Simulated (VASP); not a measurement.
Input of a VASP 6.6.1 run:

POSCAR

```
Li
1.0
    2.8800000000      0.0000000000      0.0000000000
    0.0000000000      2.8800000000      0.0000000000
    0.0000000000      0.0000000000      2.8800000000
Li
1
Direct
    0.0000000000      0.0000000000      0.0000000000
```

INCAR.step1

```
SYSTEM = Li
PREC = Accurate ; ENCUT = 830
ISMEAR = -1 ; SIGMA = 0.1
LREAL = .False. ; LASPH = .True.
NELM = 120 ; GGA = PE
ALGO = Normal ; EDIFF = 1E-5
LWAVE = .True. ; LCHARG = .False.
GGA_COMPAT = .False. ; IBRION = 2
ISIF = 3 ; EDIFFG = -0.005
NELMIN = 4 ; NSW = 100
```

The input INCAR.step2:

```
SYSTEM = Li
PREC = Accurate ; ENCUT = 830
EDIFF = 1E-7 ; ISMEAR = -1
SIGMA = 0.1 ; LREAL = .False.
LASPH = .True. ; NELM = 120
ALGO = Normal ; ISIF = 3
LWAVE = .False. ; LCHARG = .False.
METAGGA = R2SCAN ; LMIXTAU = .True.
IBRION = 2 ; NSW = 80
EDIFFG = -0.03 ; ISTART = 1
GGA_COMPAT = .False. ; NELMIN = 4
```

KPOINTS

```
regular mesh
0
Gamma
  7 7 7
  0 0 0
```

Potentials or basis: VASP PAW PBE potentials, release 64 (Li_sv).

Launch:

```bash
$ cat potpaw_PBE.64/Li_sv/POTCAR > POTCAR
$ cp INCAR.step1 INCAR
$ mpirun -np 1 vasp_std > vasp.out
$ cp INCAR.step2 INCAR
$ mpirun -np 1 vasp_std > vasp.out
```

(1) What does it give for the band gap on the k mesh?

(2) What does it give for the space group after relaxing (to 0.1 Å)?

Results:

(1) zero (an odd number of electrons rules out a gap without spin polarisation).

(2) Pm-3m (No. 221).

The r2SCAN cell relaxation behind this took 98 s on one MPI rank of Intel Xeon 8481C. The host was shared with other jobs, which can slow a run.
